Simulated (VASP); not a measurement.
# Zn in VASP: notebook

Zn is run at these levels: PBE; tasks: single point.

All numbers are computed with VASP 6.6.1; they aren't measurements. Logs are shortened: lines on timing, memory, paths and dates and some standing lists are left out, and cuts for length are marked.

## 1. The cell of the first run

The cell holds a slab with vacuum, 1 atom: a = 2.810 Å, b = 2.810 Å, c = 16.000 Å, α = 90.00°, β = 90.00°, γ = 120.00°.

## 2. Single point, PBE (plane stretched by 1.1)

INCAR reads:

```
SYSTEM = Zn
PREC = Accurate
ENCUT = 400
EDIFF = 1E-6
ISMEAR = -1
SIGMA = 0.03
LREAL = .False.
LASPH = .True.
NELM = 120
ALGO = Normal
ISIF = 2
LWAVE = .False.
LCHARG = .True.
LDIPOL = .True.
IDIPOL = 3
DIPOL = 0.5 0.5 0.500
GGA = PE
LELF = .True.
LVHAR = .True.
LVACPOTAV = .True.
NBANDS = 12
GGA_COMPAT = .False.
NELMDL = -8
```

KPOINTS reads:

```
Automatic mesh
0
Gamma
  12 12 1
  0 0 0
```

POSCAR reads:

```
Zn
1.0
    2.8103159383      0.0000000000      0.0000000000
   -1.4051579692      2.4338049952      0.0000000000
    0.0000000000      0.0000000000     16.0000000000
Zn
1
Direct
    0.0000000000      0.0000000000      0.5000000000
```

Potentials or basis: VASP PAW PBE potentials, release 64 (Zn).

On the command line:

```console
> cat potpaw_PBE.64/Zn/POTCAR > POTCAR
> mpirun -np 1 vasp_std > vasp.out
```

OUTCAR:

```text
SYSTEM = Zn
   PREC = Accurate
   ENCUT = 400
   EDIFF = 1E-6
   ISMEAR = -1
   LREAL = .False.
   LASPH = .True.
   NELM = 120
   ISIF = 2
   GGA = PE
   NELMDL = -8

 ion  position               nearest neighbor table
   1  0.000  0.000  0.500-

  LATTYP: Found a hexagonal cell.
 ALAT       =     2.8103159383
 C/A-ratio  =     5.6933100588

  Lattice vectors:

 A1 = (   2.8103159383,   0.0000000000,   0.0000000000)
 A2 = (  -1.4051579692,   2.4338049952,   0.0000000000)
 A3 = (   0.0000000000,   0.0000000000,  16.0000000000)

Analysis of symmetry for initial positions (statically):
=====================================================================
 Subroutine PRICEL returns:
 Original cell was already a primitive cell.

 Routine SETGRP: Setting up the symmetry group for a
 hexagonal supercell.

 Subroutine GETGRP returns: Found 24 space group operations
 (whereof 24 operations were pure point group operations)
 out of a pool of 24 trial point group operations.

The static configuration has the point symmetry D_6h.

Analysis of symmetry for dynamics (positions and initial velocities):
=====================================================================
 Subroutine PRICEL returns:
 Original cell was already a primitive cell.

 Routine SETGRP: Setting up the symmetry group for a
 hexagonal supercell.

 Subroutine GETGRP returns: Found 24 space group operations
 (whereof 24 operations were pure point group operations)
 out of a pool of 24 trial point group operations.

The dynamic configuration has the point symmetry D_6h.

 Subroutine INISYM returns: Found 24 space group operations
 (whereof 24 operations are pure point group operations),
 and found     1 'primitive' translations

----------------------------------------------------------------------------------------

                                     Primitive cell

  volume of cell :     109.4362

  direct lattice vectors                    reciprocal lattice vectors
     2.810315938  0.000000000  0.000000000     0.355831879  0.205439631  0.000000000
    -1.405157969  2.433804995  0.000000000     0.000000000  0.410879262  0.000000000
     0.000000000  0.000000000 16.000000000     0.000000000  0.000000000  0.062500000

  length of vectors
     2.810315938  2.810315938 16.000000000     0.410879262  0.410879262  0.062500000

  position of ions in fractional coordinates (direct lattice)
     0.000000000  0.000000000  0.500000000

  ion indices of the primitive-cell ions
   primitive index   ion index
                 1           1

----------------------------------------------------------------------------------------

 KPOINTS: Automatic mesh

Automatic generation of k-mesh.
 Grid dimensions read from file:
 generate k-points for:   12   12    1

 Generating k-lattice:

  Cartesian coordinates                     Fractional coordinates (reciprocal lattice)
     0.029652657  0.017119969  0.000000000     0.083333333  0.000000000  0.000000000
     0.000000000  0.034239938  0.000000000     0.000000000  0.083333333  0.000000000
     0.000000000  0.000000000  0.062500000     0.000000000  0.000000000  1.000000000

  Length of vectors
     0.034239938  0.034239938  0.062500000

  Shift w.r.t. Gamma in fractional coordinates (k-lattice)
     0.000000000  0.000000000  0.000000000

 Subroutine IBZKPT returns following result:
 ===========================================

 Found     19 irreducible k-points:

 Following reciprocal coordinates:
            Coordinates               Weight
  0.000000  0.000000  0.000000      1.000000
  0.083333  0.000000  0.000000      6.000000
  0.166667  0.000000  0.000000      6.000000
  0.250000  0.000000  0.000000      6.000000
  0.333333  0.000000  0.000000      6.000000
  0.416667  0.000000  0.000000      6.000000
[... 11 lines left out ...]
  0.333333  0.250000  0.000000     12.000000
  0.333333  0.333333  0.000000      2.000000
   k-points           NKPTS =     19   k-points in BZ     NKDIM =     19   number of bands    NBANDS=     12
   number of dos      NEDOS =    301   number of ions     NIONS =      1
   total plane-waves  NPLWV =  34992
   dimension x,y,z NGX =    18 NGY =   18 NGZ =  108
   dimension x,y,z NGXF=    36 NGYF=   36 NGZF=  216
   ions per type =               1
   NGX,Y,Z   is equivalent  to a cutoff of  10.65, 10.65, 11.22 a.u.
   NGXF,Y,Z  is equivalent  to a cutoff of  21.30, 21.30, 22.44 a.u.
 SYSTEM =  Zn
   PREC   = accura    normal or accurate (medium, high low for compatibility)
   ISTART =      0    job   : 0-new  1-cont  2-samecut
   ICHARG =      2    charge: 1-file 2-atom 10-const
   ISPIN  =      1    spin polarized calculation?
   LNONCOLLINEAR =      F non collinear calculations
   LSORBIT =      F    spin-orbit coupling
   LASPH  =      T    aspherical Exc in radial PAW
   ENCUT  =  400.0 eV  29.40 Ry    5.42 a.u.   4.58  4.58 26.09*2*pi/ulx,y,z
   NELM   =    120;   NELMIN=  2; NELMDL= -8     # of ELM steps
   EDIFF  = 0.1E-05   stopping-criterion for ELM
   LREAL  =      F    real-space projection
   EDIFFG = 0.1E-04   stopping-criterion for IOM
   NSW    =      0    number of steps for IOM
   IBRION =     -1    ionic relax: 0-MD 1-quasi-New 2-CG
   NFREE  =      0    steps in history (QN), initial steepest desc. (CG)
   ISIF   =      2    stress and relaxation
   ISYM   =      2    0-nonsym 1-usesym 2-fastsym
   POTIM  = 0.5000    time-step for ionic-motion
   TEBEG  =    0.0;   TEEND  =   0.0 temperature during run
   PSTRESS=    0.0 pullay stress
   NELECT =      12.0000    total number of electrons
   NUPDOWN=      -1.0000    fix difference up-down
   EMIN   =  10.00;   EMAX   =-10.00  energy-range for DOS
   EFERMI =   0.00;   METHOD = LEGACY
   ISMEAR =    -1;   SIGMA  =   0.03  broadening in eV -4-tet -1-fermi 0-gaus
   EFERMI_NEDOS =   21; number of points for ismear=-14 and -15
   IALGO  =     38    algorithm
   IMIX   =      4    mixing-type and parameters
     AMIX     =   0.40;   BMIX     =  1.00
     AMIX_MAG =   1.60;   BMIX_MAG =  1.00
  volume/ion in A,a.u.               =     109.44       738.51
  Fermi-wavevector in a.u.,A,eV,Ry     =   0.783577  1.480746  8.353878  0.613993
  Thomas-Fermi vector in A             =   1.887534
   LORBIT       =      0    0 simple, 1 ext, 2 COOP (PROOUT), +10 PAW based schemes
   GGA     = PE    functional components
   LHFCALC =     F    Hartree Fock is set to
   AEXX    =    0.0000 exact exchange contribution
   IVDW    =     0    specifies the selected vdW correction
   LEPSILON=     F    determine dielectric tensor
   LRPA    =     F    only Hartree local field effects (RPA)
 non-spin polarized calculation
  energy-cutoff  :      400.00
  volume of cell :      109.44
 maximum number of plane-waves:      2018
   NGX =  9   NGY =  9   NGZ = 53

 dipolmoment           0.000000      0.000000     -0.000000 electrons x Angstroem

 number of electron      12.0000013 magnetization

 dipolmoment           0.000000      0.000000      0.000000 electrons x Angstroem

 Free energy of the ion-electron system (eV)
  ---------------------------------------------------
  ext. energy  EPLUGINS =         0.00000000
  ---------------------------------------------------
  free energy    TOTEN  =        -0.59403357 eV

  energy without entropy =       -0.58916429  energy(sigma->0) =       -0.59159893

 E-fermi :  -2.7974     XC(G=0):  -2.7889

 val. band max:       -2.8228319818   @ k =   0.0833   0.0833   0.0000
 cond. band min:      -2.6828165439   @ k =   0.4167   0.1667   0.0000
 fundamental gap:      0.1400154378
 Fermi energy:        -2.7974216848

 k-point     1 :       0.0000    0.0000    0.0000
  band No.  band energies     occupation
      1     -10.8144      2.00000
      2     -10.0873      2.00000
      3     -10.0873      2.00000
      4      -9.7918      2.00000
      5      -9.7918      2.00000
      6      -9.2597      2.00000
      7      -3.4263      2.00000
      8       0.2548      0.00000
      9       1.1239      0.00000
     10       1.4525      0.00000
     11       3.6534      0.00000
     12       3.9943      0.00000

 k-point     2 :       0.0833    0.0000    0.0000
  band No.  band energies     occupation
      1     -10.7135      2.00000
      2     -10.1043      2.00000
      3     -10.0522      2.00000
      4      -9.8291      2.00000
      5      -9.7975      2.00000
      6      -9.1611      2.00000
      7      -3.2227      2.00000
      8       0.4280      0.00000
      9       1.3024      0.00000
     10       1.6264      0.00000
     11       3.8324      0.00000
     12       4.1651      0.00000

 k-point     3 :       0.1667    0.0000    0.0000
  band No.  band energies     occupation
      1     -10.5020      2.00000
      2     -10.1294      2.00000
      3      -9.9550      2.00000
      4      -9.9253      2.00000
      5      -9.8133      2.00000
      6      -8.7976      2.00000
      7      -2.6263      0.00664
      8       0.9479      0.00000
      9       1.8371      0.00000
     10       2.1480      0.00000
     11       4.3678      0.00000
     12       4.6756      0.00000

 k-point     4 :       0.2500    0.0000    0.0000
  band No.  band energies     occupation
      1     -10.4184      2.00000
      2     -10.0644      2.00000
      3     -10.0447      2.00000
      4      -9.8347      2.00000
      5      -9.8185      2.00000
      6      -8.0233      2.00000
      7      -1.6699      0.00000
      8       1.8132      0.00000
      9       2.7245      0.00000
     10       3.0141      0.00000
     11       5.1349      0.00000
     12       5.2533      0.00000

 k-point     5 :       0.3333    0.0000    0.0000
  band No.  band energies     occupation
      1     -10.4716      2.00000
      2     -10.1532      2.00000
      3      -9.9506      2.00000
      4      -9.8561      2.00000
      5      -9.6776      2.00000
      6      -6.7841      2.00000
      7      -0.3922      0.00000
      8       2.1171      0.00000
      9       3.0780      0.00000
     10       3.9554      0.00000
     11       4.2607      0.00000
     12       6.4517      0.00000
[... 153 lines left out ...]
      1     -10.3784      2.00000
      2     -10.2081      2.00000
      3      -9.9523      2.00000
      4      -9.8625      2.00000
      5      -9.7119      2.00000
      6      -2.6828      0.04291
      7      -2.2412      0.00000
      8       2.8145      0.00000
      9       4.0588      0.00000
     10       4.8971      0.00000
     11       7.0213      0.00000
     12       7.1370      0.00000

 k-point    17 :       0.2500    0.2500    0.0000
  band No.  band energies     occupation
      1     -10.2175      2.00000
      2     -10.1646      2.00000
      3     -10.0292      2.00000
      4      -9.9693      2.00000
      5      -9.7542      2.00000
      6      -4.6911      2.00000
      7       1.5328      0.00000
      8       1.6496      0.00000
      9       2.2438      0.00000
     10       4.9820      0.00000
     11       5.8475      0.00000
     12       6.1855      0.00000

 k-point    18 :       0.3333    0.2500    0.0000
  band No.  band energies     occupation
      1     -10.2012      2.00000
      2     -10.1600      2.00000
      3     -10.0177      2.00000
      4      -9.9309      2.00000
      5      -9.8257      2.00000
      6      -2.8256      1.43800
      7      -0.6209      0.00000
      8       1.5973      0.00000
      9       3.0299      0.00000
     10       5.9224      0.00000
     11       6.7288      0.00000
     12       7.6817      0.00000

 k-point    19 :       0.3333    0.3333    0.0000
  band No.  band energies     occupation
      1     -10.0970      2.00000
      2     -10.0970      2.00000
      3     -10.0296      2.00000
      4     -10.0296      2.00000
      5      -9.8892      2.00000
      6      -0.9522      0.00000
      7      -0.7054      0.00000
      8      -0.7054      0.00000
      9       3.8671      0.00000
     10       6.3698      0.00000
     11       6.3698      0.00000
     12       8.6214      0.00000

------------------------ aborting loop because EDIFF is reached ----------------------------------------

  FORCE on cell =-STRESS in cart. coord.  units (eV):
  Direction    XX          YY          ZZ          XY          YZ          ZX
  --------------------------------------------------------------------------------------
  -------------------------------------------------------------------------------------
  Total       -1.5668758     -1.5668758     -0.0598836      0.0000000      0.0000000     -0.0000000
  in kB      -22.9395161    -22.9395161     -0.8767134      0.0000000      0.0000000     -0.0000000
  external PRESSURE =     -15.5852485 kB  Pullay stress =       0.0000000 kB

 VOLUME and BASIS-vectors are now :
 -----------------------------------------------------------------------------
  energy-cutoff  :      400.00
  volume of cell :      109.44
      direct lattice vectors                 reciprocal lattice vectors
     2.810315938  0.000000000  0.000000000     0.355831879  0.205439631  0.000000000
    -1.405157969  2.433804995  0.000000000     0.000000000  0.410879262  0.000000000
     0.000000000  0.000000000 16.000000000     0.000000000  0.000000000  0.062500000

 POSITION                                       TOTAL-FORCE (eV/Angst)
 -----------------------------------------------------------------------------------
      0.00000      0.00000      8.00000         0.000000      0.000000      0.000000
 -----------------------------------------------------------------------------------
    total drift:                                0.000000     -0.000000      0.000000

  FREE ENERGIE OF THE ION-ELECTRON SYSTEM (eV)
  ---------------------------------------------------
  free  energy   TOTEN  =        -0.5940335749 eV

  energy  without entropy=       -0.5891642857  energy(sigma->0) =       -0.59159893

 vacuum level on the upper side and lower side of the slab         1.032         1.032
```

It took 11 s on 1 thread of Intel Xeon 6975P-C (Granite Rapids), shared host; peak memory 0.17 GiB.

What came out:

| Quantity | Value |
| --- | --- |
| Free energy | -0.5940 eV |
| Band gap on the k mesh | zero (band 6 reaches -0.95 eV, above the bottom of band 7 at -3.43 eV) |

Caveat: the cell differs from its parent crystal (plane stretched by 1.1).

(Continued in part 2 of 2.)
